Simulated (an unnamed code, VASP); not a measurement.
MgS: VASP beside the unnamed code

```
Mg S
1.0
     4.07046    0.00000    0.00000
     0.00000    5.75650    0.00000
     0.00000    0.00000    3.86584
Mg S
2 2
Cartesian
  0.0000 0.0000 0.0000
  2.0352 2.8782 1.9329
  2.0352 1.4391 0.0000
  0.0000 4.3174 1.9329
```

Alike in both runs: task single point; functional LDA; k mesh 4 × 4 × 6; occupations gaussian, width 0.1 eV; no spin polarisation.

|  | VASP | unnamed code |
| --- | --- | --- |
| version | VASP 6.6.1 | unnamed code |
| potentials or method | VASP PAW LDA potentials, release 64 (Mg, S), cutoff 600 eV | scalar-relativistic, plane waves, PAW |
| valence electrons in the cell | 16 | 32 |

|  | VASP | unnamed code | unnamed code less VASP |
| --- | --- | --- | --- |
| gap on the k mesh at the Fermi level (eV) | 3.05 | 3.04 | -0.010 |
| least direct gap on the mesh (eV) | 3.05 | 3.04 | -0.010 |
| pressure (GPa) | -2.1 | -1.8 | +0.31 |
| rms of the force components (eV/Å) | 0.167 | 0.165 | -0.0022 |

LDA's correlation is that of Perdew and Zunger in VASP and of Perdew and Wang (1992) in the unnamed code. VASP's potentials hold 16 valence electrons a cell and the unnamed code's 32, so a difference there can come from the potentials and not from the codes. The unnamed code's warnings: structure snapped to symmetry.

Time and hardware:

- unnamed code: 1.7 s of wall time on 4 threads of an AMD EPYC 7R43 (Zen 3), started by `dft run input.yaml --threads 4 --pin off --max-ram 12288MiB --backend cpu --events-out ev --progress --plain --runs-dir out`.

Each time is that of a single run on a host shared with other jobs, which can slow it. A run may also have computed things that aren't shown. The unnamed code was a development build. These times show the scale of the cost.
